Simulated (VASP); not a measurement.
Set up this calculation in VASP 6.6.1, as the native input.

```
Task                   : single point
Functional             : PBE
Potentials or basis    : VASP PAW PBE potentials, release 64 (B, Pt_sv_GW, Cl)
Cutoff                 : 570 eV
k mesh                 : 4 × 4 × 4
Occupations            : gaussian, width 0.1 eV
Spin                   : collinear spin
Starting moments       : [0.0, 0.0, 1.0, 1.0, 0.0] μB
Dipole correction      : no
Further INCAR settings : ALGO = Normal; EDIFF = 1e-06; NBANDS = 36
```

The structure of B2Pt2Cl lies in POSCAR:

```
B2Pt2Cl
1.0
    3.7895125459      0.0000000000      0.0000000000
    0.0000000000      3.7895125459      0.0000000000
    0.0000000000      0.0000000000      7.1870316363
B Pt Cl
2 2 1
Direct
    0.5000000000      0.0000000000      0.3217836880
    0.0000000000      0.5000000000      0.3217836880
    0.5000000000      0.0000000000      0.5810733045
    0.0000000000      0.5000000000      0.5810733045
    0.0000000000      0.0000000000      0.8676900950
```

The cell was generated, and may not be a known phase.

The input as run:

INCAR

```
PREC = Accurate
ENCUT = 570
EDIFF = 1E-6
ISMEAR = 0
SIGMA = 0.1
LREAL = False
LASPH = True
NELM = 200
ALGO = Normal
ISIF = 2
LWAVE = False
LCHARG = True
ISPIN = 2
MAGMOM = 0 0 1 1 0
LORBIT = 11
LMAXMIX = 4
GGA = PE
LELF = True
LVHAR = True
NBANDS = 36
GGA_COMPAT = False
```

KPOINTS

```
Automatic mesh
0
Gamma
  4 4 4
```

Potentials or basis: VASP PAW PBE potentials, release 64 (B, Pt_sv_GW, Cl).

The run is started by

```bash
$ cat potpaw_PBE.64/B/POTCAR potpaw_PBE.64/Pt_sv_GW/POTCAR potpaw_PBE.64/Cl/POTCAR > POTCAR
$ mpirun -np 1 vasp_std > vasp.out
```

It gave:

```
Pressure                                              : -0.6 GPa
Net moment                                            : 0.02 μB per cell
Valence electrons inside the program's atomic spheres : B 1.55; Pt 18.25; Cl 5.02
```

Caveat: the k points lie up to 0.41 Å⁻¹ apart; this functional lacks dispersion, which binds layers or chains, so the pressure and a relaxed spacing across them are unreliable.

Wall time 2.7 min on 1 thread of Intel(R) Xeon(R) Platinum 8488C (Sapphire Rapids), on a shared host, peak memory 0.33 GiB.
